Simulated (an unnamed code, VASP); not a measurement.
# Two plane-wave programs on In2O3

The input INCAR:

```
PREC     = Accurate       # precision mode
ENCUT    = 600            # plane-wave cutoff, eV
EDIFF    = 1E-6           # SCF threshold, eV
ISMEAR   = 0              # smearing method
SIGMA    = 0.02           # smearing width, eV
LREAL    = False          # projectors in reciprocal space
LASPH    = True           # aspherical terms in the spheres
NELM     = 120            # most SCF steps
ALGO     = Normal         # electronic algorithm
ISIF     = 2              # what is computed and relaxed
LWAVE    = False          # write WAVECAR
LCHARG   = False          # write CHGCAR
GGA      = PE             # functional
NBANDS   = 55             # bands
GGA_COMPAT= False
```

File KPOINTS:

```
Automatic mesh
0
Gamma
  6 6 6
```

The input POSCAR:

```
In2O3
1.0
    2.7878056966      1.6095403693      4.9194784957
   -2.7878056966      1.6095403693      4.9194784957
    0.0000000000     -3.2190807387      4.9194784957
In O
4 6
Direct
    0.3571998969      0.3571998969      0.3571998969
    0.1428001031      0.1428001031      0.1428001031
    0.6428001031      0.6428001031      0.6428001031
    0.8571998969      0.8571998969      0.8571998969
    0.5465510601      0.9534489399      0.2500000000
    0.2500000000      0.5465510601      0.9534489399
    0.9534489399      0.2500000000      0.5465510601
    0.4534489399      0.0465510601      0.7500000000
    0.7500000000      0.4534489399      0.0465510601
    0.0465510601      0.7500000000      0.4534489399
```

Input for the unnamed code:

```yaml
crystal:
  lattice:
    - [2.7878056966, 1.6095403693, 4.9194784957]
    - [-2.7878056966, 1.6095403693, 4.9194784957]
    - [0.0, -3.2190807387, 4.9194784957]
  atoms:
    - { symbol: In, position: [0.3571998969, 0.3571998969, 0.3571998969] }
    - { symbol: In, position: [0.1428001031, 0.1428001031, 0.1428001031] }
    - { symbol: In, position: [0.6428001031, 0.6428001031, 0.6428001031] }
    - { symbol: In, position: [0.8571998969, 0.8571998969, 0.8571998969] }
    - { symbol: O, position: [0.5465510601, 0.9534489399, 0.25] }
    - { symbol: O, position: [0.25, 0.5465510601, 0.9534489399] }
    - { symbol: O, position: [0.9534489399, 0.25, 0.5465510601] }
    - { symbol: O, position: [0.4534489399, 0.0465510601, 0.75] }
    - { symbol: O, position: [0.75, 0.4534489399, 0.0465510601] }
    - { symbol: O, position: [0.0465510601, 0.75, 0.4534489399] }
basis:
  ecutwfc: 420
kpoints:
  mp_grid: { grid: [6, 6, 6] }
hamiltonian:
  xc: pbe
scf:
  occupations: { method: gaussian, width: 0.02 }
output:
  forces: false
  stress: false
  eigenvalues: true
  eigenstates:
    kpoints:
      - [0.0, 0.192708, -0.192708]
      - [0.008873861, 0.183834139, -0.192708]
      - [-0.008873861, 0.201581861, -0.192708]
      - [0.005123326, 0.197831326, -0.202954652]
      - [-0.005123326, 0.187584674, -0.182461348]
      - [0.015659186, 0.208367186, -0.177048814]
      - [-0.015659186, 0.177048814, -0.208367186]
      - [0.009897506, 0.190055971, -0.199953477]
      - [-0.009897506, 0.195360029, -0.185462523]
      - [0.017347484, 0.19750595, -0.181635283]
      - [-0.017347484, 0.18791005, -0.203780717]
      - [0.014695456, 0.207403456, -0.18888076]
      - [-0.014695456, 0.178012544, -0.19653524]
      - [0.017122115, 0.199583463, -0.189583072]
      - [-0.017122115, 0.185832537, -0.195832928]
      - [0.0, 0.0, 0.0]
      - [0.008873861, -0.008873861, 0.0]
      - [-0.008873861, 0.008873861, 0.0]
      - [0.005123326, 0.005123326, -0.010246652]
      - [-0.005123326, -0.005123326, 0.010246652]
      - [0.015659186, 0.015659186, 0.015659186]
      - [-0.015659186, -0.015659186, -0.015659186]
      - [0.009897506, -0.002652029, -0.007245477]
      - [-0.009897506, 0.002652029, 0.007245477]
      - [0.017347484, 0.00479795, 0.011072717]
      - [-0.017347484, -0.00479795, -0.011072717]
      - [0.014695456, 0.014695456, 0.00382724]
      - [-0.014695456, -0.014695456, -0.00382724]
      - [0.017122115, 0.006875463, 0.003124928]
      - [-0.017122115, -0.006875463, -0.003124928]
    e_range: [-2.460962, 2.460962]
checkpoint:
  read: start.run
  write: ck
  compress: false
  write_wavefunctions: false
  write_every: 100000
```

Alike in both runs: task single point; functional PBE; k mesh 6 × 6 × 6; occupations gaussian, width 0.02 eV; no spin polarisation.

```csv
,VASP,unnamed code
version,VASP 6.6.1,unnamed code
potentials or method,"VASP PAW PBE potentials, release 64 (In_d, O)","scalar-relativistic, plane waves, PAW"
plane-wave cutoff (eV),600,420
valence electrons in the cell,88,88
```

```csv
,VASP,unnamed code,unnamed code less VASP
gap on the k mesh at the Fermi level (eV),0.96,0.97,+0.006
least direct gap on the mesh (eV),1.04,1.04,+0.006
```

The functional is the same, so the differences come from potentials, cutoffs and numerics.

Cost of the runs:

|  | unnamed code | VASP |
| --- | --- | --- |
| wall time | 18 s | not given |
| run on | 1 thread | 1 core |
| processor | Intel Xeon at 2.7 GHz | virtual AMD Turin |
| launch command | `dft run input.yaml --threads 1 --pin off --max-ram 2560MiB --backend cpu --events-out ev --progress --plain --runs-dir out` | `mpirun -np 1 vasp_std > vasp.out` |

Each time is that of a single run on a host shared with other jobs, which can slow it. A time includes anything else that the run computed. The unnamed code was a development build.
